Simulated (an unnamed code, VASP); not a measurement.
# TiCo3 in VASP and in the unnamed code

```
Ti Co
1.0
     3.65911    0.07543   -0.00529
     0.07543    3.64565   -0.00241
    -0.00529   -0.00241    3.59967
Ti Co
1 3
Direct
  0.00760 0.97624 0.98078
  0.02986 0.49171 0.50333
  0.49017 0.02683 0.55252
  0.48901 0.56010 0.04953
```

Change from the starting cell: kmesh displaced: [6, 6, 6] Gamma-centred.

Alike in both runs: task single point; functional r2SCAN; k mesh 6 × 6 × 6; occupations gaussian, width 0.1 eV; collinear spin.

|  | VASP | unnamed code |
| --- | --- | --- |
| version | VASP 6.6.1 | unnamed code |
| potentials or method | VASP PAW PBE potentials, release 64 (Ti_sv, Co) | scalar-relativistic, plane waves, PAW |
| plane-wave cutoff (eV) | 520 | 500 |
| valence electrons in the cell | 39 | 63 |

```csv
,VASP,unnamed code,unnamed code less VASP
gap on the k mesh at the Fermi level (eV),none,none,-
pressure (GPa),-1.5,-1.8,-0.35
"traceless stress, the component that is largest in VASP (GPa)",-6.00,-6.00,-0.001
rms of the force components (eV/Å),1.004,0.997,-0.0077
net moment per atom (μB),0.69,0.69,0.000
size of the moment on the site where the two differ most (μB),0.73,0.59,-0.145
```

VASP's potentials were made for PBE, not for r2SCAN. Site moments also hang on the region over which each program counts them. Atom by atom the forces differ by 0.020 eV/Å (rms over components). A gap of «none» marks a metal or a gap that the smearing closes. With one functional, cell and mesh, what is left measures potentials, basis and numerics. VASP's potentials hold 39 valence electrons a cell and the unnamed code's 63, so a difference there can come from the potentials and not from the codes. The unnamed code's warnings: stability check not made.

Cost of the runs:

|  | VASP | unnamed code |
| --- | --- | --- |
| wall time | not given | 189 s |
| run on | 1 core | 1 thread |
| processor | Intel Xeon 8259CL | virtual AMD Turin (Zen 5) |
| launch command | `mpirun -np 1 vasp_std > vasp.out` | `dft run input.yaml --threads 1 --pin off --max-ram 2560MiB --backend cpu --events-out ev --progress --plain --runs-dir out` |

Each time is that of a single run on a host shared with other jobs, which can slow it. A run may also have computed things that aren't shown. The unnamed code was a development build.
